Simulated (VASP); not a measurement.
Wanted: the native input for a VASP 6.6.1 run.

```
Task                   : single point
Functional             : PBE
Potentials or basis    : VASP PAW PBE potentials, release 64 (C)
Cutoff                 : 520 eV
k mesh                 : 21 × 21 × 1
Occupations            : gaussian, width 0.1 eV
Spin                   : no spin polarisation
Dipole correction      : yes
Further INCAR settings : ALGO = Normal; EDIFF = 1e-06; NBANDS = 11; NELMDL = -8
```

The structure of C lies in POSCAR:

```
C
1.0
    2.6640000000      0.0000000000      0.0000000000
   -1.3320000000      2.3070916757      0.0000000000
    0.0000000000      0.0000000000     28.0000000000
C
2
Direct
    0.3333333333      0.6666666667      0.5153035714
    0.6666666667      0.3333333333      0.4846964286
```

One way to write it, as run:

INCAR

```
ALGO     = Normal         # electronic algorithm
DIPOL    = 0.5 0.5 0.500
EDIFF    = 1E-6           # SCF threshold, eV
ENCUT    = 520            # plane-wave cutoff, eV
GGA      = PE             # functional
GGA_COMPAT= False        
IDIPOL   = 3            
ISIF     = 2              # what is computed and relaxed
ISMEAR   = 0              # smearing method
LASPH    = True           # aspherical terms in the spheres
LCHARG   = False          # write CHGCAR
LDIPOL   = True         
LREAL    = False          # projectors in reciprocal space
LWAVE    = False          # write WAVECAR
NBANDS   = 11             # bands
NELM     = 120            # most SCF steps
NELMDL   = -8           
PREC     = Accurate       # precision mode
SIGMA    = 0.1            # smearing width, eV
```

KPOINTS

```
k-points
0
Gamma
  21 21 1
```

Potentials or basis: VASP PAW PBE potentials, release 64 (C).

Launch:

```bash
$ cat potpaw_PBE.64/C/POTCAR > POTCAR
$ mpirun -np 1 vasp_std > vasp.out
```

Results of the run:

The largest force is 9.651 eV/Å and the band gap on the k mesh is zero (bands 4 and 5 overlap by 1.51 eV).

Wall time 110 s on 1 thread of Intel(R) Xeon(R) Processor (Emerald Rapids), on a shared host, peak memory 0.3 GiB.
